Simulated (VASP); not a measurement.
## MgO: relaxation of cell and atoms with PBE

MgO:

```
Mg O
1.0
     0.00000    2.05254    2.05254
     2.05254    0.00000    2.05254
     2.05254    2.05254    0.00000
Mg O
1 1
Direct
  0.00000 0.00000 0.00000
  0.50000 0.50000 0.50000
```

```yaml
Program: VASP 6.6.1
Task: relaxation of cell and atoms
Functional: PBE
Potentials_or_basis: VASP PAW PBE potentials, release 64 (Mg, O)
Cutoff: 600 eV
k_mesh: 10 × 10 × 10
Occupations: gaussian, width 0.02 eV
Spin: no spin polarisation
Target_pressure: 22.6 GPa
Dipole_correction: no
Further_INCAR_settings: ALGO = Normal; EDIFF = 1e-07; IBRION = 2; EDIFFG = -0.003; NSW = 50; ISIF = 3
```

```
Relaxed volume                                             : 8.51 Å³/atom
Relaxed cell                                               : a = 2.887 Å, b = 2.887 Å, c = 2.887 Å, α = 60.00°, β = 60.00°, γ = 60.00°
Space group after relaxing (to 0.1 Å)                      : Fm-3m (No. 225)
Energy change on relaxing (the run minimises the enthalpy) : +17.7 meV/atom
Ionic steps                                                : 3
Pressure after relaxing                                    : 22.6 GPa
Band gap on the k mesh                                     : 5.69 eV
```

The path:
```csv
step,energy change (eV),largest force (eV/Å),pressure (GPa),volume (Å³)
1,0.0000,0.0000,18.85,17.29
2,0.0698,0.0000,25.91,16.79
3,0.0354,0.0000,22.59,17.02
```

Final structure:
```
Mg O
1.0
     0.00000    2.04164    2.04164
     2.04164    0.00000    2.04164
     2.04164    2.04164    0.00000
Mg O
1 1
Direct
  0.00000 0.00000 0.00000
  0.50000 0.50000 0.50000
```

Levels at points of the mesh, in eV from the valence-band top:
```tsv
k point	band 1	band 2	band 3	band 4	band 5	band 6	band 7	band 8
(0.00, 0.00, 0.00)	-17.77	0.00	0.00	0.00	5.69	16.33	16.33	16.33
(0.50, 0.00, 0.00)	-16.23	-5.04	-0.77	-0.77	8.51	13.69	17.30	17.30
(0.50, 0.50, 0.00)	-15.94	-4.48	-1.48	-1.48	9.22	11.03	14.13	20.45
```

Wall time 11 s on 1 thread of Intel Xeon 8481C, with other jobs on the host, peak memory 0.15 GiB.

Caveat: the cell is relaxed towards a set pressure, so the run minimises the enthalpy, not the energy.
